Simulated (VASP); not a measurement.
**Si16C17 (a cell with a defect): single point with PBE**

System: Si16C17 (a cell with a defect).

```xyz
33
Lattice="4.3797 4.3797 4.3797 -4.3797 4.3797 -4.3797 -4.3797 -4.3797 4.3797" Properties=species:S:1:pos:R:3 pbc="T T T"
Si    1.1214    1.0908    1.1041
Si   -3.1998    3.2621   -1.1681
Si   -1.0881    5.4540   -1.1157
Si   -3.2277    1.0507    1.0665
Si   -1.0863    3.2963    1.1026
Si    1.0269    5.4968    1.0742
Si   -3.2762   -1.0890    3.2565
Si   -1.0870    1.0773    3.2466
Si    1.0115    3.2517    3.3523
Si   -1.0331    1.1230   -1.0394
Si   -0.8108   -1.3603    5.1439
Si    1.0754    1.0646    5.4700
Si   -1.0893   -1.1017    1.0916
Si   -3.3061    3.2808    3.2706
Si   -5.4840    1.0453   -1.1438
Si   -5.4738   -1.1105    1.0893
C     0.0124    2.1928    2.1790
C     0.1086   -0.0038    4.2252
C     2.1950    2.1795    4.3676
C    -4.3056    2.0857    2.1755
C    -2.2024    4.3590    2.1769
C    -4.3926    2.1891   -2.1983
C     0.0096    4.3670   -0.0100
C    -2.1845    2.1540    4.3773
C    -4.4124   -0.0067    0.0150
C    -2.1522    2.2279    0.0302
C     1.9372    4.5893    2.4528
C    -4.3695   -2.1658    2.1782
C    -2.1684   -0.0229    2.1721
C     0.0268   -0.0089    0.0531
C    -2.1975   -2.2410    4.3063
C    -2.1486    4.3752   -2.2268
C     3.1588    4.1546    1.9915
```

```json
{"Program": "VASP 6.6.1", "Task": "single point", "Functional": "PBE", "Potentials or basis": "VASP PAW PBE potentials, release 64 (Si, C)", "Cutoff": "520 eV", "k mesh": "2 × 2 × 2, shifted", "Occupations": "gaussian, width 0.02 eV", "Spin": "no spin polarisation"}
```

```
Pressure               : 6.8 GPa
Largest force          : 0.227 eV/Å
Band gap on the k mesh : 0.61 eV
```

Forces in eV/Å, atoms in the order of the input:
```
Si  -0.020 -0.040 -0.019
Si  -0.034 -0.010  0.050
Si   0.022 -0.018 -0.020
Si   0.056 -0.067  0.001
Si   0.005 -0.007  0.001
Si  -0.054  0.070 -0.021
Si   0.037 -0.001  0.037
Si   0.011 -0.029  0.033
Si  -0.001  0.013 -0.058
Si   0.007  0.025 -0.050
Si   0.002 -0.098  0.153
Si   0.024  0.030 -0.010
Si   0.008  0.001 -0.026
Si   0.026 -0.026 -0.029
Si   0.010  0.005  0.013
Si   0.005  0.013  0.005
C   -0.006 -0.035 -0.005
C   -0.031 -0.025  0.095
C    0.014  0.017 -0.046
C    0.094 -0.098 -0.024
C    0.021  0.020 -0.001
C   -0.031  0.034  0.006
C    0.000  0.002  0.008
C    0.005  0.027 -0.007
C    0.025 -0.011 -0.012
C    0.013 -0.020  0.015
C   -0.161  0.159 -0.026
C    0.027  0.021  0.007
C    0.038 -0.030  0.022
C   -0.014 -0.016 -0.066
C    0.028 -0.020  0.038
C   -0.030 -0.020  0.018
C   -0.096  0.135 -0.082
```

Stress tensor (GPa, compression positive):
```
 5.69 -1.71 -2.56
-1.71  7.05  4.28
-2.56  4.28  7.63
```

Levels at points of the mesh, in eV from the valence-band top:
```tsv
k point	band 64	band 65	band 66	band 67	band 68	band 69
(0.25, 0.25, 0.25)	-1.70	-1.60	-0.19	0.61	1.79	2.38
```

It took 4.1 min on 1 thread of Intel(R) Xeon(R) Platinum 8488C (Sapphire Rapids), with other jobs on the host, peak memory 0.42 GiB.
